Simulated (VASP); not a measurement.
The system is Ge3BiH4.

```
Ge Bi H
1.0
     5.22043    0.00000    0.00000
     0.00000    5.22043    0.00000
     0.00000    0.00000    5.22043
Ge Bi H
3 1 4
Direct
  0.00000 0.50000 0.50000
  0.50000 0.00000 0.50000
  0.50000 0.50000 0.00000
  0.00000 0.00000 0.00000
  0.50000 0.50000 0.50000
  0.50000 0.00000 0.00000
  0.00000 0.50000 0.00000
  0.00000 0.00000 0.50000
```

The cell was generated, and may not be a known phase.

| Quantity | Value |
| --- | --- |
| Program | VASP 6.6.1 |
| Task | relaxation of cell and atoms |
| Functional | PBE |
| Potentials or basis | VASP PAW PBE potentials, release 64 (Ge_d, Bi_d, H) |
| Cutoff | 600 eV |
| k mesh | 4 × 4 × 4 |
| Occupations | gaussian, width 0.1 eV |
| Spin | no spin polarisation |

At the start: pressure -9.3 GPa; volume 17.78 Å³/atom.

Problem. Where does the relaxation end?

Solution. Over 4 steps the energy falls by 175.7 meV/atom and the volume is 13.20 Å³/atom (-25.8 %); space group Pm-3m (No. 221, to 0.1 Å) before and after.

The path:
| step | energy change (eV) | largest force (eV/Å) | pressure (GPa) | volume (Å³) |
| --- | --- | --- | --- | --- |
| 1 | 0.0000 | 0.0000 | -9.34 | 142.27 |
| 2 | -1.0537 | 0.0000 | -6.46 | 121.98 |
| 3 | -1.3863 | 0.0000 | -1.90 | 109.78 |
| 4 | -1.4059 | 0.0000 | 0.43 | 105.59 |

Final structure:
```
CELL_PARAMETERS angstrom
4.72653 0.00000 0.00000
0.00000 4.72653 0.00000
0.00000 0.00000 4.72653
ATOMIC_POSITIONS crystal
Ge 0.00000 0.50000 0.50000
Ge 0.50000 0.00000 0.50000
Ge 0.50000 0.50000 0.00000
Bi 0.00000 0.00000 0.00000
H 0.50000 0.50000 0.50000
H 0.50000 0.00000 0.00000
H 0.00000 0.50000 0.00000
H 0.00000 0.00000 0.50000
```

Caveat: the volume moved by over 15 % at a fixed basis, so the end points are rough; an odd number of electrons without spin polarisation forces a metal; a magnetic or distorted state may lie lower.

Time and hardware: the PBE cell relaxation behind this (8 atoms in its input) took 1.8 min (wall time) on one MPI rank of AMD EPYC 9R45 (Zen 5). The command was `mpirun -np 1 vasp_std > vasp.out`. The host was shared, so the time is rough.
